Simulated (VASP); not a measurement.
Write the native input for VASP 6.6.1 that does the following.

```
Task                   : single point
Functional             : r2SCAN
Potentials or basis    : VASP PAW PBE potentials, release 64 (Ti_sv, Si)
Cutoff                 : 520 eV
k mesh                 : 7 × 7 × 7
Occupations            : fermi-dirac, width 0.05 eV
Spin                   : no spin polarisation
Dipole correction      : no
Further INCAR settings : ALGO = Normal; EDIFF = 1e-06; NBANDS = 29
```

Crystal: TiSi2.

```xyz
6
Lattice="0.0000 4.1717 4.3190 2.4210 0.0000 4.3190 2.4210 4.1717 0.0000" Properties=species:S:1:pos:R:3 pbc="T T T"
Ti    3.6314    6.2576    6.4785
Ti    2.4210    4.1717    4.3190
Si    1.2105    3.4422    2.1595
Si    1.2105    0.7295    2.1595
Si    2.4210    1.3564    4.3190
Si    2.4210    6.9871    4.3190
```

These files were run (other wordings do the same):

POSCAR

```
TiSi2
1.0
    0.0000000000      4.1717003661      4.3189950295
    2.4209565065      0.0000000000      4.3189950295
    2.4209565065      4.1717003661      0.0000000000
Ti Si
2 4
Direct
    0.7500000000      0.7500000000      0.7500000000
    0.5000000000      0.5000000000      0.5000000000
    0.4125656100      0.0874343900      0.4125656100
    0.0874343900      0.4125656100      0.0874343900
    0.1625656100      0.8374343900      0.1625656100
    0.8374343900      0.1625656100      0.8374343900
```

INCAR.step1

```
PREC = Accurate
ENCUT = 520
ISMEAR = -1
SIGMA = 0.05
LREAL = False
LASPH = True
NELM = 80
NBANDS = 29
GGA = PE
ALGO = Normal
EDIFF = 1E-4
LWAVE = True
LCHARG = False
```

INCAR.step2

```
PREC = Accurate
ENCUT = 520
EDIFF = 1E-6
ISMEAR = -1
SIGMA = 0.05
LREAL = False
LASPH = True
NELM = 80
ALGO = Normal
ISIF = 2
LWAVE = False
LCHARG = False
METAGGA = R2SCAN
LMIXTAU = True
NBANDS = 29
ISTART = 1
```

KPOINTS

```
regular mesh
0
Gamma
  7 7 7
```

Potentials or basis: VASP PAW PBE potentials, release 64 (Ti_sv, Si).

Command:

```sh
$ cat potpaw_PBE.64/Ti_sv/POTCAR potpaw_PBE.64/Si/POTCAR > POTCAR
$ cp INCAR.step1 INCAR
$ mpirun -np 1 vasp_std > vasp.out
$ cp INCAR.step2 INCAR
$ mpirun -np 1 vasp_std > vasp.out
```

It gave:

```json
{"Pressure": "-5.4 GPa", "Largest force": "0.045 eV/Å", "Band gap on the k mesh": "zero (bands 20 and 21 overlap by 1.90 eV)"}
```

Caveat: the cell stands under tension; the PAW data sets were made with another functional, which shifts forces and pressure a little.

Run time: 22 min on 1 thread of AMD EPYC 7R13, with other jobs on the host, peak memory 0.36 GiB.
